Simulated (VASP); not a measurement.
# Si4Cl (I-43m) in VASP: notebook

Si4Cl is run at these levels: PBE; tasks: relaxation of cell and atoms, single point.

Program: VASP 6.6.1. These are calculated values, not measurements. Logs are shortened: lines on timing, memory, paths and dates and some standing lists are left out, and cuts for length are marked.

## (1) The cell of the first run

It takes space group I-43m (No. 217, cubic). The conventional cell has a = 5.891 Å, b = 5.891 Å, c = 5.891 Å, α = 90.00°, β = 90.00°, γ = 90.00°. Within 2.5 Å of Si (site symmetry 3m) lie 1 Cl at 1.88 Å. Cl (site symmetry -43m) has 4 Si at 1.88 Å within 2.5 Å.

The cell was generated, and may not be a known phase.

## (2) Relaxation of cell and atoms, PBE

The input, INCAR:

```
SYSTEM = Si4Cl
PREC     = Accurate       ! precision mode
ENCUT    = 500            ! plane-wave cutoff, eV
EDIFF    = 1E-7           ! SCF threshold, eV
ISMEAR   = 0              ! smearing method
SIGMA    = 0.1            ! smearing width, eV
LREAL    = .False.        ! projectors in reciprocal space
LASPH    = .True.         ! aspherical terms in the spheres
NELM     = 120            ! most SCF steps
ALGO     = Normal         ! electronic algorithm
ISIF     = 3              ! what is computed and relaxed
LWAVE    = .False.        ! write WAVECAR
LCHARG   = .False.        ! write CHGCAR
GGA      = PE             ! functional
IBRION   = 2              ! ionic algorithm
NSW      = 90             ! ionic steps
EDIFFG   = -0.04          ! ionic threshold
GGA_COMPAT= .False.      
NELMIN   = 4
```

The input, KPOINTS:

```
regular mesh
0
Gamma
  4 4 4
  0 0 0
```

The input, POSCAR:

```
Si4Cl
1.0
   -2.9457009300      2.9457009300      2.9457009300
    2.9457009300     -2.9457009300      2.9457009300
    2.9457009300      2.9457009300     -2.9457009300
Si Cl
4 1
Direct
    0.0000000000      0.6305807800      0.0000000000
    0.3694192200      0.3694192200      0.3694192200
    0.0000000000      0.0000000000      0.6305807800
    0.6305807800      0.0000000000      0.0000000000
    0.0000000000      0.0000000000      0.0000000000
```

Potentials or basis: VASP PAW PBE potentials, release 64 (Si, Cl).

Command:

```bash
$ cat potpaw_PBE.64/Si/POTCAR potpaw_PBE.64/Cl/POTCAR > POTCAR
$ mpirun -np 1 vasp_std > vasp.out
```

OUTCAR:

```text
SYSTEM = Si4Cl
   PREC = Accurate
   ENCUT = 500
   EDIFF = 1E-7
   ISMEAR = 0
   LREAL = .False.
   LASPH = .True.
   NELM = 120
   ISIF = 3
   GGA = PE
   IBRION = 2
   NSW = 90
   EDIFFG = -0.04
   NELMIN = 4

 ion  position               nearest neighbor table
   1  0.000  0.631  0.000-   5 1.88   3 3.08   4 3.08   2 3.08   2 3.14   3 3.14   3 3.14   2 3.14
                             4 3.14   4 3.14
   2  0.369  0.369  0.369-   5 1.88   3 3.08   1 3.08   4 3.08   3 3.14   4 3.14   3 3.14   1 3.14
                             4 3.14   1 3.14
   3  0.000  0.000  0.631-   5 1.88   1 3.08   4 3.08   2 3.08   2 3.14   4 3.14   1 3.14   1 3.14
                             4 3.14   2 3.14
   4  0.631  0.000  0.000-   5 1.88   1 3.08   3 3.08   2 3.08   3 3.14   2 3.14   2 3.14   3 3.14
                             1 3.14   1 3.14
   5  0.000  0.000  0.000-   1 1.88   2 1.88   3 1.88   4 1.88

  LATTYP: Found a body centered cubic cell.
 ALAT       =     5.8914018600

  Lattice vectors:

 A1 = (  -2.9457009300,   2.9457009300,   2.9457009300)
 A2 = (   2.9457009300,  -2.9457009300,   2.9457009300)
 A3 = (   2.9457009300,   2.9457009300,  -2.9457009300)

Analysis of symmetry for initial positions (statically):
=====================================================================
 Subroutine PRICEL returns:
 Original cell was already a primitive cell.

 Routine SETGRP: Setting up the symmetry group for a
 body centered cubic supercell.

 Subroutine GETGRP returns: Found 24 space group operations
 (whereof 24 operations were pure point group operations)
 out of a pool of 48 trial point group operations.

The static configuration has the point symmetry T_d .

Analysis of symmetry for dynamics (positions and initial velocities):
=====================================================================
 Subroutine PRICEL returns:
 Original cell was already a primitive cell.

 Routine SETGRP: Setting up the symmetry group for a
 body centered cubic supercell.

 Subroutine GETGRP returns: Found 24 space group operations
 (whereof 24 operations were pure point group operations)
 out of a pool of 48 trial point group operations.

The dynamic configuration has the point symmetry T_d .

 Subroutine INISYM returns: Found 24 space group operations
 (whereof 24 operations are pure point group operations),
 and found     1 'primitive' translations

----------------------------------------------------------------------------------------

                                     Primitive cell

  volume of cell :     102.2412

  direct lattice vectors                    reciprocal lattice vectors
    -2.945700930  2.945700930  2.945700930     0.000000000  0.169738888  0.169738888
     2.945700930 -2.945700930  2.945700930     0.169738888  0.000000000  0.169738888
     2.945700930  2.945700930 -2.945700930     0.169738888  0.169738888  0.000000000

  length of vectors
     5.102103675  5.102103675  5.102103675     0.240047037  0.240047037  0.240047037

  position of ions in fractional coordinates (direct lattice)
     0.000000000  0.630580780  0.000000000
     0.369419220  0.369419220  0.369419220
     0.000000000  0.000000000  0.630580780
     0.630580780  0.000000000  0.000000000
     0.000000000  0.000000000  0.000000000

  ion indices of the primitive-cell ions
   primitive index   ion index
                 1           1
                 2           2
                 3           3
                 4           4
                 5           5

----------------------------------------------------------------------------------------

 KPOINTS: regular mesh

Automatic generation of k-mesh.
 Grid dimensions read from file:
 generate k-points for:    4    4    4

 Generating k-lattice:

  Cartesian coordinates                     Fractional coordinates (reciprocal lattice)
     0.000000000  0.042434722  0.042434722     0.250000000  0.000000000  0.000000000
     0.042434722  0.000000000  0.042434722     0.000000000  0.250000000  0.000000000
     0.042434722  0.042434722  0.000000000     0.000000000  0.000000000  0.250000000

  Length of vectors
     0.060011759  0.060011759  0.060011759

  Shift w.r.t. Gamma in fractional coordinates (k-lattice)
     0.000000000  0.000000000  0.000000000

 Subroutine IBZKPT returns following result:
 ===========================================

 Found      8 irreducible k-points:

 Following reciprocal coordinates:
            Coordinates               Weight
  0.000000  0.000000  0.000000      1.000000
  0.250000  0.000000  0.000000     12.000000
  0.500000  0.000000  0.000000      6.000000
  0.250000  0.250000  0.000000     24.000000
  0.250000  0.250000  0.250000      2.000000
 -0.250000  0.250000  0.250000      6.000000
  0.500000  0.500000  0.250000     12.000000
  0.500000  0.500000  0.500000      1.000000
   k-points           NKPTS =      8   k-points in BZ     NKDIM =      8   number of bands    NBANDS=     15
   number of dos      NEDOS =    301   number of ions     NIONS =      5
   total plane-waves  NPLWV =  64000
   dimension x,y,z NGX =    40 NGY =   40 NGZ =   40
   dimension x,y,z NGXF=    80 NGYF=   80 NGZF=   80
   ions per type =               4   1
   NGX,Y,Z   is equivalent  to a cutoff of  13.03, 13.03, 13.03 a.u.
   NGXF,Y,Z  is equivalent  to a cutoff of  26.07, 26.07, 26.07 a.u.
 SYSTEM =  Si4Cl
   PREC   = accura    normal or accurate (medium, high low for compatibility)
   ISTART =      0    job   : 0-new  1-cont  2-samecut
   ICHARG =      2    charge: 1-file 2-atom 10-const
   ISPIN  =      1    spin polarized calculation?
   LNONCOLLINEAR =      F non collinear calculations
   LSORBIT =      F    spin-orbit coupling
   LASPH  =      T    aspherical Exc in radial PAW
   ENCUT  =  500.0 eV  36.75 Ry    6.06 a.u.   9.30  9.30  9.30*2*pi/ulx,y,z
   NELM   =    120;   NELMIN=  4; NELMDL= -5     # of ELM steps
   EDIFF  = 0.1E-06   stopping-criterion for ELM
   LREAL  =      F    real-space projection
   EDIFFG = -.4E-01   stopping-criterion for IOM
   NSW    =     90    number of steps for IOM
   IBRION =      2    ionic relax: 0-MD 1-quasi-New 2-CG
   NFREE  =      1    steps in history (QN), initial steepest desc. (CG)
   ISIF   =      3    stress and relaxation
   ISYM   =      2    0-nonsym 1-usesym 2-fastsym
   POTIM  = 0.5000    time-step for ionic-motion
   TEBEG  =    0.0;   TEEND  =   0.0 temperature during run
   PSTRESS=    0.0 pullay stress
   NELECT =      23.0000    total number of electrons
   NUPDOWN=      -1.0000    fix difference up-down
   EMIN   =  10.00;   EMAX   =-10.00  energy-range for DOS
   EFERMI =   0.00;   METHOD = LEGACY
   ISMEAR =     0;   SIGMA  =   0.10  broadening in eV -4-tet -1-fermi 0-gaus
   EFERMI_NEDOS =   21; number of points for ismear=-14 and -15
   IALGO  =     38    algorithm
   IMIX   =      4    mixing-type and parameters
     AMIX     =   0.40;   BMIX     =  1.00
     AMIX_MAG =   1.60;   BMIX_MAG =  1.00
  volume/ion in A,a.u.               =      20.45       137.99
  Fermi-wavevector in a.u.,A,eV,Ry     =   0.995655  1.881515 13.487843  0.991328
  Thomas-Fermi vector in A             =   2.127690
   LORBIT       =      0    0 simple, 1 ext, 2 COOP (PROOUT), +10 PAW based schemes
   GGA     = PE    functional components
   LHFCALC =     F    Hartree Fock is set to
   AEXX    =    0.0000 exact exchange contribution
   IVDW    =     0    specifies the selected vdW correction
   LEPSILON=     F    determine dielectric tensor
   LRPA    =     F    only Hartree local field effects (RPA)
 conjugate gradient relaxation of ions
 non-spin polarized calculation
 Gauss-broadening in eV      SIGMA  =   0.10
  energy-cutoff  :      500.00
  volume of cell :      102.24
 maximum number of plane-waves:      2616
 NGX is ok and might be reduce to    40

--------------------------------------- Ionic step        1  -------------------------------------------

 number of electron      22.9999999 magnetization

 Free energy of the ion-electron system (eV)
  ---------------------------------------------------
  ext. energy  EPLUGINS =         0.00000000
  ---------------------------------------------------
  free energy    TOTEN  =       -10.70411725 eV

  energy without entropy =      -10.67089242  energy(sigma->0) =      -10.68750483

------------------------ aborting loop because EDIFF is reached ----------------------------------------

  FORCE on cell =-STRESS in cart. coord.  units (eV):
  Direction    XX          YY          ZZ          XY          YZ          ZX
  --------------------------------------------------------------------------------------
  -------------------------------------------------------------------------------------
  Total       13.7138815     13.7138815     13.7138815      0.0000000      0.0000000     -0.0000000
  in kB      214.9042620    214.9042620    214.9042620      0.0000000      0.0000000     -0.0000000
  external PRESSURE =     214.9042620 kB  Pullay stress =       0.0000000 kB
[... 98 lines left out ...]
  FREE ENERGIE OF THE ION-ELECTRON SYSTEM (eV)
  ---------------------------------------------------
  free  energy   TOTEN  =       -15.9099051771 eV

  energy  without entropy=      -15.8760809672  energy(sigma->0) =      -15.89299307

 E-fermi :   4.2657     XC(G=0):  -8.9151

 val. band max:        4.2459188806   @ k =   0.5000   0.0000   0.0000
 cond. band min:       4.2734975538   @ k =   0.2500   0.2500   0.0000
 fundamental gap:      0.0275786732
 Fermi energy:         4.2657289931

 k-point     1 :       0.0000    0.0000    0.0000
  band No.  band energies     occupation
      1     -14.4176      2.00000
      2      -4.1574      2.00000
      3      -3.8882      2.00000
      4      -3.8882      2.00000
      5      -3.8882      2.00000
      6      -0.8832      2.00000
      7      -0.8832      2.00000
      8      -0.8832      2.00000
      9       2.7463      2.00000
     10       2.7463      2.00000
     11       2.7463      2.00000
     12       5.5430      0.00000
     13       5.5430      0.00000
     14       5.5430      0.00000
[... 113 lines left out ...]
      2      -5.0836      2.00000
      3      -5.0836      2.00000
      4      -5.0836      2.00000
      5       0.3445      2.00000
      6       0.3445      2.00000
      7       0.3445      2.00000
      8       0.6842      2.00000
      9       0.6842      2.00000
     10       1.2252      2.00000
     11       3.3396      2.00000
     12       3.4929      2.00000
     13       3.4929      2.00000
     14       3.4929      2.00000
     15       8.7694      0.00000

 E-fermi :   7.9958     XC(G=0): -10.3872

 val. band max:        7.9362088481   @ k =   0.2500   0.2500   0.0000
 cond. band min:       8.1850002121   @ k =  -0.2500   0.2500   0.2500
 fundamental gap:      0.2487913640
 Fermi energy:         7.9958220177

 k-point     1 :       0.0000    0.0000    0.0000
  band No.  band energies     occupation
      1     -12.0963      2.00000
      2      -1.6695      2.00000
      3      -1.4813      2.00000
      4      -1.4813      2.00000
      5      -1.4813      2.00000
      6       2.5949      2.00000
      7       2.5949      2.00000
      8       2.5949      2.00000
      9       5.3065      2.00000
     10       5.3065      2.00000
     11       5.3065      2.00000
     12       9.0500      0.00000
     13      10.1754      0.00000
     14      10.1754      0.00000
[... 113 lines left out ...]
      2      -3.1435      2.00000
      3      -3.1435      2.00000
      4      -3.1435      2.00000
      5       2.3347      2.00000
      6       2.3347      2.00000
      7       4.6101      2.00000
      8       4.6101      2.00000
      9       4.6101      2.00000
     10       6.5618      2.00000
     11       6.5618      2.00000
     12       6.5618      2.00000
     13       7.3175      2.00000
     14       7.5558      2.00000
     15      13.9297      0.00000

[... ionic steps 4 to 7 ...]

--------------------------------------- Ionic step        8  -------------------------------------------

 number of electron      23.0000000 magnetization

------------------------ aborting loop because EDIFF is reached ----------------------------------------
[... 73 lines left out ...]
--------------------------------------- Ionic step       10  -------------------------------------------

 number of electron      22.9999996 magnetization

 Free energy of the ion-electron system (eV)
  ---------------------------------------------------
  ext. energy  EPLUGINS =         0.00000000
  ---------------------------------------------------
  free energy    TOTEN  =       -17.95735048 eV

  energy without entropy =      -17.92600797  energy(sigma->0) =      -17.94167922

 E-fermi :   6.2588     XC(G=0):  -9.7630

 val. band max:        6.2432364716   @ k =  -0.2500   0.2500   0.2500
 cond. band min:       6.3664887215   @ k =   0.5000   0.0000   0.0000
 fundamental gap:      0.1232522499
 Fermi energy:         6.2588118985

 k-point     1 :       0.0000    0.0000    0.0000
  band No.  band energies     occupation
      1     -12.7623      2.00000
      2      -2.9234      2.00000
      3      -2.1372      2.00000
      4      -2.1372      2.00000
      5      -2.1372      2.00000
      6       0.8436      2.00000
      7       0.8436      2.00000
      8       0.8436      2.00000
      9       4.0139      2.00000
     10       4.0139      2.00000
     11       4.0139      2.00000
     12       8.0032      0.00000
     13       8.0032      0.00000
     14       8.0032      0.00000
[... 157 lines left out ...]
  FREE ENERGIE OF THE ION-ELECTRON SYSTEM (eV)
  ---------------------------------------------------
  free  energy   TOTEN  =       -17.9573504820 eV

  energy  without entropy=      -17.9260079676  energy(sigma->0) =      -17.94167922

 reached required accuracy - stopping structural energy minimisation
```

Wall time 2.2 min (1 thread of Intel Xeon (Emerald Rapids), shared host); peak memory 0.23 GiB.

Results:

| Quantity | Value |
| --- | --- |
| Free energy | -17.9574 eV |
| Relaxed volume | 19.83 Å³/atom |
| Relaxed cell | a = 5.051 Å, b = 5.051 Å, c = 5.051 Å, α = 109.47°, β = 109.47°, γ = 109.47° |
| Space group after relaxing (to 0.1 Å) | Im-3m (No. 229) |
| Energy gained by relaxing | 1450.6 meV/atom |
| Ionic steps | 10 |
| Pressure after relaxing | 0.1 GPa |
| Largest force after relaxing | 0.037 eV/Å |
| Band gap on the k mesh | zero (an odd number of electrons rules out a gap without spin polarisation) |

Forces on the atoms (eV/Å):
```
Si   0.022 -0.022  0.022
Si  -0.022 -0.022 -0.022
Si   0.022  0.022 -0.022
Si  -0.022  0.022  0.022
Cl   0.000  0.000  0.000
```

Step by step:
```
step  energy change (eV)  largest force (eV/Å)  pressure (GPa)  volume (Å³)
   1              0.0000                7.8311           21.49       102.24
   2             -5.0612                0.6526           -7.20       148.43
   3             -5.2058                1.3326           -5.29       135.72
   4             -5.2140                1.2287           -5.60       137.25
   5             -6.0705                1.1759           -4.90       122.61
   6             -6.8151                0.3974           10.19        85.00
   7             -7.0064                0.8198            1.14        98.16
   8             -7.0321                0.7139            3.03        94.45
   9             -7.2141                0.2609            1.28        96.95
  10             -7.2532                0.0373            0.13        99.17
```

Final structure:
```cif
data_structure
_symmetry_space_group_name_H-M 'P 1'
_symmetry_Int_Tables_number 1
_cell_length_a 5.0505
_cell_length_b 5.0505
_cell_length_c 5.0505
_cell_angle_alpha 109.471
_cell_angle_beta 109.471
_cell_angle_gamma 109.471
_cell_volume 99.17
loop_
_atom_site_label
_atom_site_type_symbol
_atom_site_fract_x
_atom_site_fract_y
_atom_site_fract_z
_atom_site_occupancy
Si1 Si 0.00000 0.49819 0.00000 1
Si2 Si 0.50181 0.50181 0.50181 1
Si3 Si 0.00000 0.00000 0.49819 1
Si4 Si 0.49819 0.00000 0.00000 1
Cl1 Cl 0.00000 0.00000 0.00000 1
```

Caveat: the k points lie up to 0.38 Å⁻¹ apart in the final cell, too coarse for converged energies and pressures of a metal; an odd number of electrons without spin polarisation forces a metal; a magnetic or distorted state may lie lower.

(Part 1 of 2 ends here.)

The gap in the log of VASP goes by the Fermi energy; the results here count the filled bands.